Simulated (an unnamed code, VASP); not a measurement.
## ScF3: VASP beside the unnamed code

The input POSCAR:

```
ScF3
1.0
    3.6914540000      0.0000000000      0.0000000000
    0.0000000000      3.6914540000      0.0000000000
    0.0000000000      0.0000000000      4.1729480000
Sc F
1 3
Direct
    0.0000000000      0.0000000000      0.0000000000
    0.5000000000      0.0000000000      0.0000000000
    0.0000000000      0.5000000000      0.0000000000
    0.0000000000      0.0000000000      0.5000000000
```

INCAR.step1

```
SYSTEM = ScF3
PREC = Accurate
ENCUT = 520
ISMEAR = 0
SIGMA = 0.05
LREAL = .False.
LASPH = .True.
NELM = 80
NBANDS = 24
GGA = PE
ALGO = Normal
EDIFF = 1E-4
LWAVE = .True.
LCHARG = .False.
```

File INCAR.step2:

```
SYSTEM = ScF3
PREC = Accurate
ENCUT = 520
EDIFF = 1E-6
ISMEAR = 0
SIGMA = 0.05
LREAL = .False.
LASPH = .True.
NELM = 80
ALGO = Normal
ISIF = 2
LWAVE = .False.
LCHARG = .False.
METAGGA = R2SCAN
LMIXTAU = .True.
NBANDS = 24
ISTART = 1
```

KPOINTS

```
Automatic mesh
0
Gamma
  6 6 6
  0 0 0
```

Input for the unnamed code:

```yaml
crystal:
  lattice:
    - [3.691454, 0.0, 0.0]
    - [0.0, 3.691454, 0.0]
    - [0.0, 0.0, 4.172948]
  atoms:
    - { symbol: Sc, position: [0.0, 0.0, 0.0] }
    - { symbol: F, position: [0.5, 0.0, 0.0] }
    - { symbol: F, position: [0.0, 0.5, 0.0] }
    - { symbol: F, position: [0.0, 0.0, 0.5] }
basis:
  ecutwfc: 500
kpoints:
  mp_grid: { grid: [6, 6, 6] }
hamiltonian:
  xc: r2scan
scf:
  occupations: { method: gaussian, width: 0.05 }
output:
  forces: true
  stress: true
  eigenvalues: true
```

Change from the starting cell: strain -0.080 along x and y, +0.040 along z.

Alike in both runs: task single point; functional r2SCAN; k mesh 6 × 6 × 6; occupations gaussian, width 0.05 eV; no spin polarisation.

```csv
,VASP,unnamed code
version,VASP 6.6.1,unnamed code
potentials or method,"VASP PAW PBE potentials, release 64 (Sc_sv, F)","scalar-relativistic, plane waves, PAW"
plane-wave cutoff (eV),520,500
valence electrons in the cell,32,32
```

|  | VASP | unnamed code | unnamed code less VASP |
| --- | --- | --- | --- |
| gap on the k mesh at the Fermi level (eV) | 7.35 | 7.30 | -0.045 |
| least direct gap on the mesh (eV) | 7.50 | 7.45 | -0.046 |
| pressure (GPa) | 24.6 | 23.2 | -1.42 |
| traceless stress, the component that is largest in VASP (GPa) | -29.55 | -28.61 | +0.938 |

VASP's potentials were made for PBE, not for r2SCAN.

Run times:

|  | VASP | unnamed code |
| --- | --- | --- |
| wall time | not given | 7.5 s |
| run on | 1 core | 1 thread |
| processor | Intel Xeon 8481C | Arm Neoverse V1 |
| launch command | `mpirun -np 1 vasp_std > vasp.out` | `dft run input.yaml --threads 1 --pin off --max-ram 2560MiB --backend cpu --events-out ev --progress --plain --runs-dir out` |

Each time is that of a single run on a host shared with other jobs, which can slow it. A run may also have computed things that aren't shown. The unnamed code was a development build.
